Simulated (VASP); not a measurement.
Set up this calculation in VASP 6.6.1, as the native input.

| Quantity | Value |
| --- | --- |
| Task | single point |
| Functional | LDA |
| Potentials or basis | VASP PAW LDA potentials, release 64 (Pb_d, Se) |
| Cutoff | 500 eV |
| k mesh | 3 × 3 × 3 |
| Occupations | gaussian, width 0.01 eV |
| Spin | no spin polarisation |
| Dipole correction | no |
| Further INCAR settings | ALGO = Normal; EDIFF = 1e-06; NBANDS = 17 |

The structure of PbSe lies in POSCAR:

```
PbSe
1.0
    3.7843220000      0.0000000000      0.0000000000
    0.0000000000      3.7843220000      0.0000000000
    0.0000000000      0.0000000000      3.7843220000
Pb Se
1 1
Direct
    0.0000000000      0.0000000000      0.0000000000
    0.5000000000      0.5000000000      0.5000000000
```

These files were run (other wordings do the same):

INCAR

```
SYSTEM = PbSe
  PREC = Accurate
  ENCUT = 500
  EDIFF = 1E-6
  ISMEAR = 0
  SIGMA = 0.01
  LREAL = .FALSE.
  LASPH = .TRUE.
  NELM = 120
  ALGO = Normal
  ISIF = 2
  LWAVE = .FALSE.
  LCHARG = .FALSE.
  GGA = CA
  NBANDS = 17
  GGA_COMPAT = .FALSE.
```

KPOINTS

```
regular mesh
0
G
  3 3 3
  0 0 0
```

Potentials or basis: VASP PAW LDA potentials, release 64 (Pb_d, Se).

Run with:

```bash
$ cat potpaw_LDA.64/Pb_d/POTCAR potpaw_LDA.64/Se/POTCAR > POTCAR
$ mpirun -np 1 vasp_std > vasp.out
```

Results of the run:

```json
{
  "Pressure": "-4.7 GPa",
  "Band gap on the k mesh": "1.40 eV, indirect (least direct gap 2.39 eV)"
}
```

Caveat: the k points lie up to 0.55 Å⁻¹ apart; spin-orbit coupling is left out, which moves the levels of the heavy elements.

It used 5.3 s of CPU time on 1 thread of AMD EPYC 7R13 Processor (Zen 3), with other jobs on the host.
